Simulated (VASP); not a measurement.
Fe2CuN2: single point with PBE

Fe2CuN2:

```
Fe Cu N
1.0
    -1.72078    1.72078    5.26594
     1.72078   -1.72078    5.26594
     1.72078    1.72078   -5.26594
Fe Cu N
2 1 2
Cartesian
  0.0000 1.7208 2.6330
  1.7208 0.0000 2.6330
  0.0000 0.0000 0.0000
  0.0000 0.0000 8.6957
  0.0000 0.0000 1.8361
```

```yaml
Program: VASP 6.6.1
Task: single point
Functional: PBE
Potentials_or_basis: VASP PAW PBE potentials, release 64 (Fe_sv, Cu_sv_GW, N)
Cutoff: 820 eV
k_mesh: 14 × 14 × 14
Occupations: gaussian, width 0.1 eV
Spin: no spin polarisation
Dipole_correction: no
Further_INCAR_settings: ALGO = Normal; EDIFF = 1e-06; NBANDS = 38
```

```yaml
Pressure: -2.1 GPa
Largest_force: 0.075 eV/Å
Band_gap_on_the_k_mesh: zero (an odd number of electrons rules out a gap without spin polarisation)
```

Forces on the atoms (eV/Å):
```
Fe   0.000  0.000  0.000
Fe   0.000  0.000  0.000
Cu   0.000  0.000  0.000
N    0.000  0.000 -0.075
N    0.000  0.000  0.075
```

Stress tensor (GPa, compression positive):
```
-2.49  0.00  0.00
 0.00 -2.49  0.00
 0.00  0.00 -1.22
```

Levels at points of the mesh, in eV from the Fermi level:
```tsv
k point	band 27	band 28	band 29	band 30	band 31	band 32	band 33	band 34	band 35	band 36
(0.00, 0.00, 0.00)	-0.39	-0.37	0.24	0.36	0.36	0.73	1.72	2.17	2.17	2.70
(0.50, 0.00, 0.00)	-1.84	-1.80	-1.47	-0.51	-0.27	1.60	1.79	2.01	2.03	3.21
(0.50, 0.50, 0.00)	-1.78	-1.04	-0.94	-0.27	-0.27	-0.20	0.70	0.78	0.94	4.77
(0.50, 0.50, 0.50)	-0.37	-0.34	0.19	0.26	0.26	0.73	1.13	2.41	2.41	4.05
```

Wall time 37 min on 1 thread of AMD EPYC 9R45 96-Core Processor (Zen 5) (shared host), peak memory 1.3 GiB.

Caveat: the run has no spin polarisation. Spin polarisation is off, so any magnetic state and its effect on volume and gap are missing.
